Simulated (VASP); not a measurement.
# MnAs (P6_3/mmc) in VASP: settings compared, part 2 of 2

VASP 6.6.1.

## (4) Single point, PBE, collinear spin, ferromagnetic start

Input file INCAR:

```
PREC     = Accurate       # precision mode
ENCUT    = 520            # plane-wave cutoff, eV
EDIFF    = 1E-6           # SCF threshold, eV
ISMEAR   = 0              # smearing method
SIGMA    = 0.012          # smearing width, eV
LREAL    = False          # projectors in reciprocal space
LASPH    = True           # aspherical terms in the spheres
NELM     = 150            # most SCF steps
ALGO     = Normal         # electronic algorithm
ISIF     = 2              # what is computed and relaxed
LWAVE    = False          # write WAVECAR
LCHARG   = False          # write CHGCAR
ISPIN    = 2              # spin polarisation
MAGMOM   = 0 0 4 4        # initial moments
LORBIT   = 11             # projections on sites
LMAXMIX  = 4              # l up to which the mixer works
GGA      = PE             # functional
NBANDS   = 30             # bands
```

Input file KPOINTS:

```
Automatic mesh
0
Gamma
  8 8 5
```

Input file POSCAR:

```
MnAs
1.0
    3.7100000000      0.0000000000      0.0000000000
   -1.8550000000      3.2129542480      0.0000000000
    0.0000000000      0.0000000000      5.6910000000
As Mn
2 2
Direct
    0.6666666667      0.3333333333      0.7500000000
    0.3333333333      0.6666666667      0.2500000000
    0.0000000000      0.0000000000      0.5000000000
    0.0000000000      0.0000000000      0.0000000000
```

Potentials or basis: VASP PAW PBE potentials, release 64 (As, Mn_pv).

On the command line:

```console
cat potpaw_PBE.64/As/POTCAR potpaw_PBE.64/Mn_pv/POTCAR > POTCAR
mpirun -np 1 vasp_std > vasp.out
```

OUTCAR:

```text
PREC = Accurate
   ENCUT = 520
   EDIFF = 1E-6
   ISMEAR = 0
   LREAL = False
   LASPH = True
   NELM = 150
   ISIF = 2
   ISPIN = 2
   LORBIT = 11
   GGA = PE

 ion  position               nearest neighbor table
   1  0.667  0.333  0.750-   3 2.57   4 2.57   3 2.57   4 2.57   3 2.57   4 2.57
   2  0.333  0.667  0.250-   3 2.57   4 2.57   3 2.57   4 2.57   3 2.57   4 2.57
   3  0.000  0.000  0.500-   1 2.57   2 2.57   2 2.57   1 2.57   1 2.57   2 2.57   4 2.85   4 2.85

   4  0.000  0.000  0.000-   1 2.57   2 2.57   2 2.57   1 2.57   1 2.57   2 2.57   3 2.85   3 2.85

[... 1820 lines left out ...]
     3.710000000  0.000000000  0.000000000     0.269541779  0.155620019  0.000000000
    -1.855000000  3.212954248  0.000000000     0.000000000  0.311240037  0.000000000
     0.000000000  0.000000000  5.691000000     0.000000000  0.000000000  0.175716043

 POSITION                                       TOTAL-FORCE (eV/Angst)
 -----------------------------------------------------------------------------------
      1.85500      1.07098      4.26825        -0.000000     -0.000000      0.000000
     -0.00000      2.14197      1.42275         0.000000      0.000000      0.000000
      0.00000      0.00000      2.84550        -0.000000      0.000000      0.000000
      0.00000      0.00000      0.00000         0.000000      0.000000      0.000000
 -----------------------------------------------------------------------------------
    total drift:                               -0.000000      0.000000     -0.000000

  FREE ENERGIE OF THE ION-ELECTRON SYSTEM (eV)
  ---------------------------------------------------
  free  energy   TOTEN  =       -28.2186407366 eV

  energy  without entropy=      -28.2184762908  energy(sigma->0) =      -28.21855851

 total charge

# of ion       s       p       d       tot
------------------------------------------
    1        1.227   1.510   0.049   2.786
    2        1.227   1.510   0.049   2.786
    3        0.280   6.240   5.055  11.575
    4        0.280   6.240   5.055  11.575
--------------------------------------------------
tot          3.014  15.499  10.208  28.721

 magnetization (x)

# of ion       s       p       d       tot
------------------------------------------
    1        0.010  -0.142   0.008  -0.123
    2        0.010  -0.142   0.008  -0.123
    3        0.037   0.025   3.145   3.206
    4        0.037   0.025   3.145   3.206
--------------------------------------------------
tot          0.095  -0.235   6.306   6.166
```

OSZICAR:

```text
N       E                     dE             d eps       ncg     rms          rms(c)
DAV:   1     0.348259122084E+03    0.34826E+03   -0.19517E+04  3744   0.130E+03
DAV:   2    -0.106502842299E+02   -0.35891E+03   -0.34091E+03  3684   0.376E+02
DAV:   3    -0.304519148134E+02   -0.19802E+02   -0.19383E+02  4202   0.962E+01
DAV:   4    -0.307891895506E+02   -0.33727E+00   -0.33670E+00  3906   0.123E+01
DAV:   5    -0.307934139993E+02   -0.42244E-02   -0.42242E-02  4142   0.153E+00    0.177E+01
DAV:   6    -0.314339796098E+02   -0.64057E+00   -0.23170E+01  3896   0.520E+01    0.208E+01
DAV:   7    -0.281610143934E+02    0.32730E+01   -0.11273E+01  3942   0.370E+01    0.567E+00
DAV:   8    -0.282177906344E+02   -0.56776E-01   -0.59633E-01  3882   0.471E+00    0.295E+00
DAV:   9    -0.282135957057E+02    0.41949E-02   -0.11450E-01  3986   0.273E+00    0.139E+00
DAV:  10    -0.282154153685E+02   -0.18197E-02   -0.18165E-02  3946   0.870E-01    0.734E-01
DAV:  11    -0.282185214222E+02   -0.31061E-02   -0.63539E-03  3882   0.654E-01    0.195E-01
DAV:  12    -0.282186341403E+02   -0.11272E-03   -0.74272E-04  4050   0.182E-01    0.697E-02
DAV:  13    -0.282186256470E+02    0.84932E-05   -0.11711E-04  3890   0.800E-02    0.484E-02
DAV:  14    -0.282186432824E+02   -0.17635E-04   -0.52978E-05  3986   0.649E-02    0.112E-02
DAV:  15    -0.282186415502E+02    0.17322E-05   -0.36044E-06  3742   0.112E-02    0.557E-03
DAV:  16    -0.282186407366E+02    0.81363E-06   -0.34509E-07  2088   0.465E-03
   1 F= -.28218641E+02 E0= -.28218559E+02  d E =-.164446E-03  mag=     6.2948
```

stdout:

```text
POSCAR found type information on POSCAR AsMn
 POSCAR found :  2 types and       4 ions
 scaLAPACK will be used
 LDA part: xc-table for (Slater+PW92), standard interpolation
 POSCAR, INCAR and KPOINTS ok, starting setup
 FFT: planning ... GRIDC
 FFT: planning ... GRID_SOFT
 FFT: planning ... GRID
 WAVECAR not read
 entering main loop
```

Wall time 57 s (1 thread of Intel Xeon 6975P-C (Granite Rapids), shared host); peak memory 0.24 GiB.

What came out:

```yaml
Free_energy: -28.2186 eV
Pressure: -3.2 GPa
Net_moment: 6.29 μB per cell
Site_moments: As -0.12; Mn +3.21 μB
Valence_electrons_inside_the_program's_atomic_spheres: As 2.79; Mn 11.57
```

Caveat: the cell stands under tension; the run started ferromagnetic, and an antiferromagnetic order may lie lower in energy.

## (5) The runs side by side

| level | potentials or basis | smearing | gap on the mesh (eV) | pressure (GPa) | moment (μB) |
| --- | --- | --- | --- | --- | --- |
| LDA | VASP PAW LDA potentials, release 64 (As, Mn_pv) | fermi-dirac 0.05 eV | none | -15.2 | 5.64 |
| PBE | VASP PAW PBE potentials, release 64 (As, Mn_pv) | fermi-dirac 0.05 eV | none | -3.4 | 6.27 |
| PBE | VASP PAW PBE potentials, release 64 (As, Mn_pv) | gaussian 0.012 eV | none | -3.2 | 6.29 |

Alike in all rows: task single point; spin collinear, ferromagnetic start; cell as given; k mesh 8 × 8 × 5; cutoff (eV) 520.

Caveats: the cell stands under tension; the run started ferromagnetic, and an antiferromagnetic order may lie lower in energy.

Total energies depend on the potentials used, so only differences within one code and one set of settings carry meaning.
